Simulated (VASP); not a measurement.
**SnO2 (1T sheet): single point with PBE**

The system is SnO2 (1T sheet), a slab with vacuum.

```xyz
3
Lattice="2.6882 0.0000 0.0000 -1.3441 2.3280 0.0000 0.0000 0.0000 18.0000" Properties=species:S:1:pos:R:3 pbc="T T T"
Sn    0.0000    1.5520    9.0000
O     1.3441    0.7760   10.1072
O     0.0000    0.0000    7.8928
```

```json
{
  "Program": "VASP 6.6.1",
  "Task": "single point",
  "Functional": "PBE",
  "Potentials or basis": "VASP PAW PBE potentials, release 64 (Sn_d, O)",
  "Cutoff": "520 eV",
  "k mesh": "6 × 6 × 1",
  "Occupations": "gaussian, width 0.1 eV",
  "Spin": "no spin polarisation"
}
```

```
Largest force          : 4.797 eV/Å
Band gap on the k mesh : 5.13 eV, direct
```

Forces in eV/Å, atoms in the order of the input:
```
Sn   0.000  0.000  0.000
O    0.000  0.000  4.797
O    0.000  0.000 -4.797
```

Levels at points of the mesh, in eV from the valence-band top:
| k point | band 9 | band 10 | band 11 | band 12 | band 13 | band 14 | band 15 | band 16 | band 17 | band 18 |
| --- | --- | --- | --- | --- | --- | --- | --- | --- | --- | --- |
| (0.00, 0.00, 0.00) | -2.10 | -1.25 | -1.25 | 0.00 | 0.00 | 5.13 | 7.85 | 8.50 | 8.56 | 9.46 |
| (0.50, 0.00, 0.00) | -6.52 | -3.15 | -2.86 | -0.58 | -0.29 | 7.73 | 8.68 | 13.10 | 14.27 | 14.52 |

It took 28 s on 1 thread of AMD EPYC 7R43 64-Core Processor (Zen 3), on a shared host, peak memory 0.19 GiB.

Caveat: the k points lie up to 0.45 Å⁻¹ apart; spin-orbit coupling is left out, which moves the levels of the heavy elements.
